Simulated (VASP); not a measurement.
Set up this calculation in VASP 6.6.1, as the native input.

* Task: relaxation of cell and atoms
* Functional: PBE
* Potentials or basis: VASP PAW PBE potentials, release 64 (Bi_d, Te)
* Cutoff: 600 eV
* k mesh: 8 × 8 × 8
* Occupations: gaussian, width 0.1 eV
* Spin: no spin polarisation
* Dipole correction: no
* Further INCAR settings: ALGO = Normal; EDIFF = 1e-06; IBRION = 2; EDIFFG = -0.01; NSW = 100; ISIF = 3

The structure of BiTe4 lies in POSCAR:

```
BiTe4
1.0
   -3.6170169471      3.6170169471      3.6170169471
    3.6170169471     -3.6170169471      3.6170169471
    3.6170169471      3.6170169471     -3.6170169471
Bi Te
1 4
Direct
    0.0000000000      0.0000000000      0.0000000000
    0.5000000000      0.5000000000      0.5000000000
    0.5000000000      0.0000000000      0.0000000000
    0.0000000000      0.0000000000      0.5000000000
    0.0000000000      0.5000000000      0.0000000000
```

The cell was generated, and may not be a known phase.

The input as run:

INCAR

```
ALGO = Normal
EDIFF = 1E-6
EDIFFG = -0.01
ENCUT = 600
GGA = PE
IBRION = 2
ISIF = 3
ISMEAR = 0
LASPH = True
LCHARG = False
LREAL = False
LWAVE = False
NELM = 80
NSW = 100
PREC = Accurate
SIGMA = 0.1
```

KPOINTS

```
k-points
0
Gamma
  8 8 8
```

Potentials or basis: VASP PAW PBE potentials, release 64 (Bi_d, Te).

Launch:

```console
$ cat potpaw_PBE.64/Bi_d/POTCAR potpaw_PBE.64/Te/POTCAR > POTCAR
$ mpirun -np 1 vasp_std > vasp.out
```

Results of the run:

The relaxed volume is 37.67 Å³/atom and the relaxed cell is a = 6.254 Å, b = 6.254 Å, c = 6.254 Å, α = 109.47°, β = 109.47°, γ = 109.47°. The space group after relaxing (to 0.1 Å) is Im-3m (No. 229) and the energy gained by relaxing is 0.1 meV/atom. The ionic steps are 3, the pressure after relaxing is 0.0 GPa and the band gap on the k mesh is zero (an odd number of electrons rules out a gap without spin polarisation).

Caveat: spin-orbit coupling is left out, which moves the levels of the heavy elements; an odd number of electrons without spin polarisation forces a metal; a magnetic or distorted state may lie lower.

Run time: 11 min on 1 thread of Intel Xeon 8259CL, with other jobs on the host, peak memory 0.46 GiB.
